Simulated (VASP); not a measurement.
## BC7: single point with PBE

Crystal: BC7.

```
B C
1.0
     3.61972    0.00000    0.00000
     0.00000    3.61972    0.00000
     0.00000    0.00000    3.61972
B C
1 7
Direct
  0.00000 0.00000 0.00000
  0.50000 0.50000 0.00000
  0.74521 0.25479 0.74521
  0.25479 0.74521 0.74521
  0.00000 0.50000 0.50000
  0.25479 0.25479 0.25479
  0.74521 0.74521 0.25479
  0.50000 0.00000 0.50000
```

* Program: VASP 6.6.1
* Task: single point
* Functional: PBE
* Potentials or basis: VASP PAW PBE potentials, release 64 (B, C)
* Cutoff: 600 eV
* k mesh: 8 × 8 × 8
* Occupations: gaussian, width 0.1 eV
* Spin: no spin polarisation
* Dipole correction: no
* Further INCAR settings: ALGO = Normal; EDIFF = 1e-06; NBANDS = 26

```yaml
Pressure: 0.0 GPa
Largest_force: 0.009 eV/Å
Band_gap_on_the_k_mesh: zero (an odd number of electrons rules out a gap without spin polarisation)
```

Forces in eV/Å, atoms in the order of the input:
```
B    0.000  0.000  0.000
C    0.000  0.000  0.000
C    0.005 -0.005  0.005
C   -0.005  0.005  0.005
C    0.000  0.000  0.000
C   -0.005 -0.005 -0.005
C    0.005  0.005 -0.005
C    0.000  0.000  0.000
```

Levels at points of the mesh, in eV from the Fermi level:
```tsv
k point	band 12	band 13	band 14	band 15	band 16	band 17	band 18	band 19	band 20	band 21
(0.00, 0.00, 0.00)	-4.29	-4.29	1.59	1.59	1.59	5.58	5.58	5.58	5.86	5.86
(0.50, 0.00, 0.00)	-3.27	-2.73	-2.61	-1.70	-1.70	5.56	5.91	10.66	11.37	11.37
(0.50, 0.50, 0.00)	-4.88	-2.38	-2.02	-0.68	-0.68	8.59	8.59	9.26	9.85	10.60
(0.50, 0.50, 0.50)	-1.88	-1.88	-0.12	-0.12	-0.12	9.05	9.05	9.05	9.10	9.10
```

Run time: 41 s on 1 thread of Intel Xeon 8481C (shared host), peak memory 0.18 GiB.

Caveat: an odd number of electrons without spin polarisation forces a metal; a magnetic or distorted state may lie lower.
